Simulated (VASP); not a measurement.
Write the native input for VASP 6.6.1 that does the following.

```yaml
Task: single point
Functional: PBEsol
Potentials_or_basis: VASP PAW PBE potentials, release 64 (Al, Ni)
Cutoff: 520 eV
k_mesh: 8 × 8 × 10
Occupations: gaussian, width 0.15 eV
Spin: no spin polarisation
Dipole_correction: no
Further_INCAR_settings: ALGO = Fast; EDIFF = 1e-06; NBANDS = 40
```

The structure of Al3Ni5 lies in POSCAR:

```
Al3Ni5
1.0
    3.2933322733     -3.6919375996      0.0000000000
    3.2933322733      3.6919375996      0.0000000000
    0.0000000000      0.0000000000      3.7203545688
Al Ni
3 5
Direct
    0.4895952035      0.5104047965      0.0000000000
    0.7802520771      0.2197479229      0.5000000000
    0.2208743195      0.7791256805      0.5000000000
    0.0104306560     -0.0104306560      0.0000000000
   -0.0164395693      0.4862221546      0.0000000000
    0.5137778454      0.0164395693      0.0000000000
    0.2744854956      0.2779891184      0.5000000000
    0.7220108816      0.7255145044      0.5000000000
```

This cell differs from its parent crystal: atoms displaced along a vibrational mode.

The input as run:

INCAR

```
  PREC = Accurate
  ENCUT = 520
  EDIFF = 1E-6
  ISMEAR = 0
  SIGMA = 0.15
  LREAL = False
  LASPH = True
  NELM = 80
  ALGO = Fast
  ISIF = 2
  LWAVE = False
  LCHARG = True
  GGA = PS
  LELF = True
  LVHAR = True
  NBANDS = 40
```

KPOINTS

```
regular mesh
0
Gamma
  8 8 10
```

Potentials or basis: VASP PAW PBE potentials, release 64 (Al, Ni).

The run is started by

```sh
$ cat potpaw_PBE.64/Al/POTCAR potpaw_PBE.64/Ni/POTCAR > POTCAR
$ mpirun -np 1 vasp_std > vasp.out
```

Results of the run:

The pressure is 0.4 GPa. The largest force is 0.353 eV/Å and the band gap on the k mesh is zero (an odd number of electrons rules out a gap without spin polarisation).

Caveat: the cell differs from its parent crystal (atoms displaced along a vibrational mode); the PAW data sets were made with another functional, which shifts forces and pressure a little.

Wall time 12 min on 1 thread of Intel Xeon 8259CL, with other jobs on the host, peak memory 0.42 GiB.
